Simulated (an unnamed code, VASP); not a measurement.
# Two plane-wave programs on WS2

```
W S
1.0
     3.14594    0.00000    0.00000
    -1.57297    2.72446    0.00000
     0.00000    0.00000   28.35081
W S
3 6
Cartesian
  1.5730 0.9082 18.7034
  0.0000 1.8163 25.0519
  0.0000 1.8163 12.3560
  1.5730 0.9082 26.6185
  1.5730 0.9082 13.9238
  0.0000 1.8163 20.2710
  1.5730 0.9082 23.4842
  1.5730 0.9082 10.7894
  0.0000 1.8163 17.1357
```

Alike in both runs: functional PBEsol; k mesh 12 × 12 × 1; occupations gaussian, width 0.02 eV; no spin polarisation.

The unnamed code relaxed the structure, and its values are those at the end. VASP's run is a single point on that final structure, the one shown.

```csv
,VASP,unnamed code
version,VASP 6.6.1,unnamed code
potentials or method,"VASP PAW PBE potentials, release 64 (W_sv, S)","scalar-relativistic, plane waves, PAW"
plane-wave cutoff (eV),520,420
valence electrons in the cell,78,78
```

VASP gave:

- gap on the k mesh at the Fermi level (eV): 1.34
- least direct gap on the mesh (eV): 1.89
- rms of the force components (eV/Å): 0.011

Question: What did the unnamed code give for the same quantities?

Answer: gap on the k mesh at the Fermi level (eV): 1.33; least direct gap on the mesh (eV): 1.89; rms of the force components (eV/Å): 0.000.

VASP's potentials were made for PBE, not for PBEsol. The functional is the same, so the differences come from potentials, cutoffs and numerics. The unnamed code's warnings: xc potential rough in thin density.

Spin-orbit coupling is off throughout.

Run times:

|  | unnamed code | VASP |
| --- | --- | --- |
| wall time | 47 s | not given |
| run on | 4 threads | 1 core |
| processor | Arm Neoverse V1 | Intel Xeon Platinum 8259CL (Skylake/Cascade Lake) |
| launch command | `dft run input.yaml --threads 4 --pin off --max-ram 12288MiB --backend cpu --events-out ev --progress --plain --runs-dir out` | `mpirun -np 1 vasp_std > vasp.out` |

Each run was timed once on a host shared with other jobs, which can slow it. The unnamed code's time covers its whole relaxation, of 6 steps. The unnamed code was a development build.
